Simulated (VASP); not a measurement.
Wanted: the native input for a VASP 6.6.1 run.

* Task: single point
* Functional: PBEsol
* Potentials or basis: VASP PAW PBE potentials, release 64 (Zr_sv, S)
* Cutoff: 500 eV
* k mesh: 6 × 6 × 6
* Occupations: fermi-dirac, width 0.03 eV
* Spin: no spin polarisation
* Dipole correction: no
* Further INCAR settings: ALGO = Normal; EDIFF = 1e-06; NBANDS = 33

The structure of ZrS2 lies in POSCAR:

```
ZrS2
1.0
   -2.5225913703      2.5225913703      5.4202265227
    2.5225913703     -2.5225913703      5.4202265227
    2.5225913703      2.5225913703     -5.4202265227
Zr S
2 4
Direct
    0.7500000000      0.2500000000      0.5000000000
    0.0000000000      0.0000000000      0.0000000000
    0.5169051238      0.0169051238      0.5000000000
    0.7669051238      0.7669051238      0.0000000000
    0.2330948762      0.2330948762      0.0000000000
    0.9830948762      0.4830948762      0.5000000000
```

The input as run:

INCAR

```
SYSTEM = ZrS2
PREC = Accurate
ENCUT = 500
EDIFF = 1E-6
ISMEAR = -1
SIGMA = 0.03
LREAL = .False.
LASPH = .True.
NELM = 120
ALGO = Normal
ISIF = 2
LWAVE = .False.
LCHARG = .True.
GGA = PS
LELF = .True.
LVHAR = .True.
NBANDS = 33
GGA_COMPAT = .False.
```

KPOINTS

```
Automatic mesh
0
Gamma
  6 6 6
  0 0 0
```

Potentials or basis: VASP PAW PBE potentials, release 64 (Zr_sv, S).

Launch:

```sh
$ cat potpaw_PBE.64/Zr_sv/POTCAR potpaw_PBE.64/S/POTCAR > POTCAR
$ mpirun -np 1 vasp_std > vasp.out
```

It gave:

```json
{
 "Pressure": "0.0 GPa",
 "Largest force": "0.012 eV/Å",
 "Band gap on the k mesh": "0.15 eV (least direct gap 0.54 eV)"
}
```

Caveat: semilocal functionals underestimate gaps, and a narrow one can read as zero; the PAW data sets were made with another functional, which shifts forces and pressure a little.

It took 2.8 min on 1 thread of Oxide Virtual Turin-like Processor (shared host), peak memory 0.32 GiB.
